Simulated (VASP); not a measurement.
# SnO2 (C222_1) in VASP: further runs, part 2 of 2

VASP 6.6.1. Earlier steps stand in the parts before.

### 3 Single point, PBEsol+D3(BJ) (atoms displaced along a vibrational mode, the cell strained)

INCAR

```
PREC = Accurate
ENCUT = 520
EDIFF = 1E-6
ISMEAR = 0
SIGMA = 0.05
LREAL = False
LASPH = True
NELM = 60
ALGO = Normal
ISIF = 2
LWAVE = False
LCHARG = True
GGA = PS
IVDW = 12
LELF = True
LVHAR = True
NBANDS = 35
```

KPOINTS

```
regular mesh
0
Gamma
  12 12 4
```

POSCAR

```
SnO2
1.0
    3.1248703633      0.0000000000      0.0000000000
   -1.5624351817      2.7062171182      0.0000000000
    0.0000000000      0.0000000000      9.9445321517
Sn O
2 4
Direct
   -0.1299075152      0.0000000000      0.5000000000
    0.1299075152      0.0000000000      0.0000000000
    0.5349147339      0.3333333333      0.4003665319
    0.7984185994      0.3333333333      0.0996334681
    0.2015814006      0.6666666667      0.5996334681
    0.4650852661      0.6666666667      0.9003665319
```

Potentials or basis: VASP PAW PBE potentials, release 64 (Sn_d, O).

Launch:

```
> cat potpaw_PBE.64/Sn_d/POTCAR potpaw_PBE.64/O/POTCAR > POTCAR
> mpirun -np 1 vasp_std > vasp.out
```

OUTCAR:

```text
PREC = Accurate
   ENCUT = 520
   EDIFF = 1E-6
   ISMEAR = 0
   LREAL = False
   LASPH = True
   NELM = 60
   ISIF = 2
   GGA = PS
   IVDW = 12
 IVDW          = 12

 ion  position               nearest neighbor table
   1  0.870  0.000  0.500-   3 2.05   5 2.05   3 2.06   5 2.06   5 2.06   3 2.06
   2  0.130  0.000  0.000-   6 2.05   4 2.05   6 2.06   4 2.06   4 2.06   6 2.06
   3  0.535  0.333  0.400-   1 2.05   1 2.06   1 2.06
   4  0.798  0.333  0.100-   2 2.05   2 2.06   2 2.06
   5  0.202  0.667  0.600-   1 2.05   1 2.06   1 2.06
   6  0.465  0.667  0.900-   2 2.05   2 2.06   2 2.06

  LATTYP: Found a hexagonal cell.
 ALAT       =     3.1248703633
 C/A-ratio  =     3.1823823057

  Lattice vectors:

 A1 = (   3.1248703633,   0.0000000000,   0.0000000000)
 A2 = (  -1.5624351817,   2.7062171182,   0.0000000000)
 A3 = (   0.0000000000,   0.0000000000,   9.9445321517)

Analysis of symmetry for initial positions (statically):
=====================================================================
 Subroutine PRICEL returns:
 Original cell was already a primitive cell.
[... 183 lines left out ...]
 cond. band min:       6.0276039292   @ k =   0.0000   0.0000   0.0000
 fundamental gap:      2.5623418081
 Fermi energy:         3.7319610896

 k-point     1 :       0.0000    0.0000    0.0000
  band No.  band energies     occupation
      1     -16.6193      2.00000
      2     -16.6132      2.00000
      3     -16.1828      2.00000
      4     -16.1827      2.00000
      5     -16.1825      2.00000
      6     -16.1825      2.00000
[... 901 lines left out ...]
     34      15.6942      0.00000
     35      15.7938      0.00000

 [... further k-points ...]

------------------------ aborting loop because EDIFF is reached ----------------------------------------

 Edisp (eV)   -0.97525

 E8    (eV) :    -0.6146

  FORCE on cell =-STRESS in cart. coord.  units (eV):
  Direction    XX          YY          ZZ          XY          YZ          ZX
  --------------------------------------------------------------------------------------
  -------------------------------------------------------------------------------------
  Total       6.12733     5.97646     2.34929    -0.00000     0.00000     0.00000
  in kB     116.73544   113.86107    44.75768    -0.00000     0.00000     0.00000
  external pressure =       91.78 kB  Pullay stress =        0.00 kB

 VOLUME and BASIS-vectors are now :
 -----------------------------------------------------------------------------
  energy-cutoff  :      520.00
  volume of cell :       84.10
      direct lattice vectors                 reciprocal lattice vectors
     3.124870363  0.000000000  0.000000000     0.320013275  0.184759751  0.000000000
    -1.562435182  2.706217118  0.000000000     0.000000000  0.369519501  0.000000000
     0.000000000  0.000000000  9.944532152     0.000000000  0.000000000  0.100557772

 POSITION                                       TOTAL-FORCE (eV/Angst)
 -----------------------------------------------------------------------------------
      2.71893      0.00000      4.97227        -0.118659      0.000000      0.000000
      0.40594      0.00000      0.00000         0.118659      0.000000      0.000000
      1.15073      0.90207      3.98146         0.016645     -0.005442     -0.752590
      1.97414      0.90207      0.99081        -0.016645     -0.005442      0.752590
     -0.41171      1.80414      5.96307         0.016645      0.005442      0.752590
      0.41171      1.80414      8.95372        -0.016645      0.005442     -0.752590
 -----------------------------------------------------------------------------------
    total drift:                               -0.000000     -0.000000     -0.000000

  FREE ENERGIE OF THE ION-ELECTRON SYSTEM (eV)
  ---------------------------------------------------
  free  energy   TOTEN  =       -39.3307789509 eV

  energy  without entropy=      -39.3307789509  energy(sigma->0) =      -39.33077895
```

OSZICAR:

```text
N       E                     dE             d eps       ncg     rms          rms(c)
DAV:   1     0.640689568629E+03    0.64069E+03   -0.24992E+04  9741   0.221E+03
DAV:   2     0.591765069402E+02   -0.58151E+03   -0.54767E+03  9868   0.593E+02
DAV:   3    -0.385580618413E+02   -0.97735E+02   -0.96329E+02  9864   0.208E+02
DAV:   4    -0.436426258228E+02   -0.50846E+01   -0.50486E+01 11508   0.523E+01
DAV:   5    -0.437687034774E+02   -0.12608E+00   -0.12592E+00 10765   0.863E+00    0.149E+01
DAV:   6    -0.383482513433E+02    0.54205E+01   -0.15145E+01 13986   0.613E+01    0.652E+00
DAV:   7    -0.384099958572E+02   -0.61745E-01   -0.19270E+00  9759   0.783E+00    0.322E+00
DAV:   8    -0.383625544747E+02    0.47441E-01   -0.16136E-01 14080   0.411E+00    0.914E-01
DAV:   9    -0.383542140014E+02    0.83405E-02   -0.31584E-02 14615   0.307E+00    0.123E-01
DAV:  10    -0.383553047725E+02   -0.10908E-02   -0.46688E-03 11386   0.631E-01    0.505E-02
DAV:  11    -0.383555108617E+02   -0.20609E-03   -0.32957E-04 12881   0.161E-01    0.179E-02
DAV:  12    -0.383555277676E+02   -0.16906E-04   -0.46590E-05 13303   0.490E-02    0.123E-02
DAV:  13    -0.383555285527E+02   -0.78513E-06   -0.13267E-05 12691   0.567E-02    0.138E-03
DAV:  14    -0.383555283612E+02    0.19156E-06   -0.89169E-07  7628   0.946E-03
   1 F= -.39330779E+02 E0= -.39330779E+02  d E =-.163886E-15
```

It took 6.9 min on 1 thread of Intel Xeon Platinum 8375C at 2.90GHz (Ice Lake), shared host; peak memory 0.42 GiB.

What came out:

```yaml
Free_energy: -39.3308 eV
Pressure: 9.2 GPa
Largest_force: 0.753 eV/Å
Band_gap_on_the_k_mesh: 2.56 eV (least direct gap 3.01 eV)
Dispersion_energy_per_atom: -0.163 eV
```

Forces in eV/Å, atoms in the order of the input:
```
Sn  -0.119  0.000  0.000
Sn   0.119  0.000  0.000
O    0.017 -0.005 -0.753
O   -0.017 -0.005  0.753
O    0.017  0.005  0.753
O   -0.017  0.005 -0.753
```

Caveat: the cell differs from its parent crystal (atoms displaced along a vibrational mode, the cell strained); the stress differs along the axes, from 4 to 12 GPa; the PAW data sets were made with another functional, which shifts forces and pressure a little; spin-orbit coupling is left out, which moves the levels of the heavy elements.

### 4 Single point, PBEsol+D3(BJ) (atoms displaced along a vibrational mode, the cell strained)

INCAR

```
SYSTEM = SnO2
PREC = Accurate ; ENCUT = 520
EDIFF = 1E-6 ; ISMEAR = 0
SIGMA = 0.05 ; LREAL = .FALSE.
LASPH = .TRUE. ; NELM = 80
ALGO = Normal ; ISIF = 2
LWAVE = .FALSE. ; LCHARG = .TRUE.
GGA = PS ; IVDW = 12
LELF = .TRUE. ; LVHAR = .TRUE.
NBANDS = 35
```

KPOINTS

```
Automatic mesh
0
G
  12 12 4
  0 0 0
```

POSCAR: that of step 3 with these lines changed.

```diff
@@ -2,5 +2,5 @@
 1.0
-    3.1248703633      0.0000000000      0.0000000000
-   -1.5624351817      2.7062171182      0.0000000000
-    0.0000000000      0.0000000000      9.9445321517
+    3.1515650761      0.0000000000      0.0000000000
+   -1.5757825380      2.7293354175      0.0000000000
+    0.0000000000      0.0000000000     10.0294849332
 Sn O
```

Launch:

```
> cat potpaw_PBE.64/Sn_d/POTCAR potpaw_PBE.64/O/POTCAR > POTCAR
> mpirun -np 1 vasp_std > vasp.out
```

Run time: 3.2 min. Hardware: 1 thread of Intel Xeon Platinum 8488C (Sapphire Rapids), shared host; peak memory 0.43 GiB.

The run converged. Its results:

```
Free energy                : -39.4259 eV
Pressure                   : 4.5 GPa
Largest force              : 0.407 eV/Å
Band gap on the k mesh     : 2.38 eV (least direct gap 2.79 eV)
Dispersion energy per atom : -0.158 eV
```

Forces on the atoms (eV/Å):
```
Sn  -0.108  0.000  0.000
Sn   0.108  0.000  0.000
O    0.014 -0.005 -0.407
O   -0.014 -0.005  0.407
O    0.014  0.005  0.407
O   -0.014  0.005 -0.407
```

Stress tensor (GPa, compression positive):
```
6.08 0.00 0.00
0.00 5.81 0.00
0.00 0.00 1.75
```

Levels at points of the mesh, in eV from the valence-band top:
```tsv
k point	band 22	band 23	band 24	band 25	band 26	band 27	band 28	band 29	band 30	band 31
(0.00, 0.00, 0.00)	-0.89	-0.88	-0.87	-0.86	-0.41	2.38	3.40	5.68	6.01	11.05
(0.50, 0.00, 0.00)	-1.31	-0.57	-0.54	-0.52	-0.11	5.65	5.80	7.20	7.76	10.39
(0.00, 0.50, 0.00)	-1.26	-0.62	-0.55	-0.54	-0.04	5.64	5.82	7.12	7.91	10.23
(0.00, 0.00, 0.50)	-0.90	-0.88	-0.88	-0.87	-0.87	2.91	2.91	5.86	5.86	11.08
(0.50, 0.00, 0.50)	-1.49	-0.55	-0.55	-0.31	-0.31	5.73	5.73	7.46	7.46	10.62
(0.00, 0.50, 0.50)	-1.50	-0.55	-0.55	-0.29	-0.29	5.73	5.73	7.50	7.50	10.42
```

Caveat: the cell differs from its parent crystal (atoms displaced along a vibrational mode, the cell strained); the cell stands under pressure; the PAW data sets were made with another functional, which shifts forces and pressure a little; spin-orbit coupling is left out, which moves the levels of the heavy elements.

### 5 The runs side by side

| cell | gap on the mesh (eV) | pressure (GPa) | largest force (eV/Å) |
| --- | --- | --- | --- |
| a = 3.125, b = 3.125, c = 9.945 Å, angles 90.0, 90.0, 120.0°, 6 atoms, atomic positions A | 2.62 | 9.0 | 0.78 |
| a = 3.125, b = 3.125, c = 9.945 Å, angles 90.0, 90.0, 120.0°, 6 atoms, atomic positions B | 2.56 | 9.2 | 0.75 |
| a = 3.152, b = 3.152, c = 10.029 Å, angles 90.0, 90.0, 120.0°, 6 atoms, atomic positions B | 2.38 | 4.5 | 0.41 |

Alike in all rows: task single point; level PBEsol+D3(BJ); potentials or basis VASP PAW PBE potentials, release 64 (Sn_d, O); no spin polarisation; k mesh 12 × 12 × 4; cutoff (eV) 520; smearing gaussian 0.05 eV.

Caveats: the PAW data sets were made with another functional, which shifts forces and pressure a little; spin-orbit coupling is left out, which moves the levels of the heavy elements; the stress differs along the axes, from 4 to 12 GPa (at least some runs); the cell stands under pressure (at least some runs).

Absolute energies hang on the potentials; compare differences alone.
